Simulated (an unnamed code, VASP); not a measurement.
Si2W: VASP beside the unnamed code

```
W Si
1.0
    -1.60690    1.60690    3.91495
     1.60690   -1.60690    3.91495
     1.60690    1.60690   -3.91495
W Si
1 2
Direct
  0.00000 0.00000 0.00000
  0.66530 0.66530 0.00000
  0.33470 0.33470 0.00000
```

Alike in both runs: functional LDA; k mesh 9 × 9 × 9; occupations fermi-dirac, width 0.05 eV; non-collinear spin, spin-orbit coupling.

|  | VASP | unnamed code |
| --- | --- | --- |
| version | VASP 6.6.1 | unnamed code |
| potentials or method | VASP PAW LDA potentials, release 64 (W_sv, Si) | unnamed-code PAW |
| plane-wave cutoff (eV) | 520 | 420 |
| valence electrons in the cell | 22 | 22 |
| task | single point | band structure |

|  | VASP | unnamed code | unnamed code less VASP |
| --- | --- | --- | --- |
| pressure (GPa) | -4.7 | -5.8 | -1.09 |
| traceless stress, the component that is largest in VASP (GPa) | -0.27 | -0.38 | -0.105 |
| rms of the force components (eV/Å) | 0.031 | 0.036 | +0.0051 |

LDA's correlation is that of Perdew and Zunger in VASP and of Perdew and Wang (1992) in the unnamed code. Atom by atom the forces differ by 0.005 eV/Å (rms over components).

Cost of the runs:

|  | VASP | unnamed code |
| --- | --- | --- |
| wall time | not given | 17 s |
| run on | 1 core | 2 threads |
| processor | Intel Xeon 6975P-C (Granite Rapids) | Intel Xeon Platinum 8488C (Sapphire Rapids) |
| launch command | `mpirun -np 1 vasp_ncl > vasp.out` | `dft run input.yaml --threads 2 --pin off --max-ram 5632MiB --backend cpu --events-out ev --progress --plain --runs-dir out` |

Each run was timed once on a host shared with other jobs, which can slow it. A time includes anything else that the run computed. The unnamed code was a development build.
